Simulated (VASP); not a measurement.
## MoSe2: single point with PBE+D3(BJ)

MoSe2, a slab with vacuum:

```
Se Mo
1.0
     3.19500    0.00000    0.00000
    -1.59750    2.76695    0.00000
     0.00000    0.00000   32.68329
Se Mo
2 1
Cartesian
  0.0000 1.8446 14.6663
  0.0000 1.8446 18.0163
  0.0000 0.0000 16.3412
```

* Program: VASP 6.6.1
* Task: single point
* Functional: PBE
* Dispersion: D3(BJ)
* Potentials or basis: VASP PAW PBE potentials, release 64 (Se, Mo_sv)
* Cutoff: 400 eV
* k mesh: 9 × 9 × 1
* Occupations: gaussian, width 0.02 eV
* Spin: no spin polarisation
* Dipole correction: yes
* Further INCAR settings: ALGO = Normal; EDIFF = 1e-06; NBANDS = 20; NELMDL = -8

The largest force is 0.608 eV/Å. The band gap on the k mesh is 1.63 eV (least direct gap 1.81 eV) and the dispersion energy per atom is -0.367 eV.

Forces in eV/Å, atoms in the order of the input:
```
Se   0.000  0.000 -0.608
Se   0.000  0.000  0.608
Mo   0.000  0.000  0.000
```

Levels at points of the mesh, in eV from the valence-band top:
```tsv
k point	band 9	band 10	band 11	band 12	band 13	band 14	band 15	band 16	band 17	band 18
(0.00, 0.00, 0.00)	-2.08	-2.08	-1.00	-1.00	-0.58	3.21	3.21	3.45	3.45	4.65
```

It took 63 s on 1 thread of AMD EPYC 9R45 96-Core Processor (Zen 5), with other jobs on the host, peak memory 0.31 GiB.
